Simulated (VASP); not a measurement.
Runs of VASP 6.6.1 on Ge. It takes space group Fd-3m (No. 227, cubic). The conventional cell has a = 5.676 Å, b = 5.676 Å, c = 5.676 Å, α = 90.00°, β = 90.00°, γ = 90.00°. Within 3.2 Å of Ge (site symmetry -43m) lie 4 Ge at 2.46 Å. 

| cell | gap on the mesh (eV) | pressure (GPa) |
| --- | --- | --- |
| relaxed to 1 GPa from a = 4.013 Å, angles 60.0°, 2 atoms | 0.04 | 1.0 |
| relaxed to 4 GPa from a = 4.013 Å, angles 60.0°, 2 atoms | (a) | 4.0 |
| relaxed to 7 GPa from a = 4.013 Å, angles 60.0°, 2 atoms | 0.37 | 7.0 |
| relaxed to 2 GPa from a = 4.013 Å, angles 60.0°, 2 atoms | 0.16 | 2.0 |

Alike in all rows: level PBEsol; potentials or basis VASP PAW PBE potentials, release 64 (Ge_d); no spin polarisation; k mesh 14 × 14 × 14; cutoff (eV) 600; smearing fermi-dirac 0.05 eV.

Problem. Fill in the values left out.

Solution. (a) 0.26.

Caveats: the cell is relaxed towards a set pressure, so the run minimises the enthalpy, not the energy; the PAW data sets were made with another functional, which shifts forces and pressure a little; the smearing spreads over this small gap (at least some runs).

A k mesh can miss the band edges, and the runs leave out spin-orbit coupling on Ge.

Timing: 4 timed runs behind this (PBEsol cell relaxation; inputs of 2 atoms) took 2 to 4.1 min of wall time each, on one MPI rank of Intel Xeon Platinum 8559C (Emerald Rapids). Launch command: `mpirun -np 1 vasp_std > vasp.out`. The hosts were shared, so the times are rough.
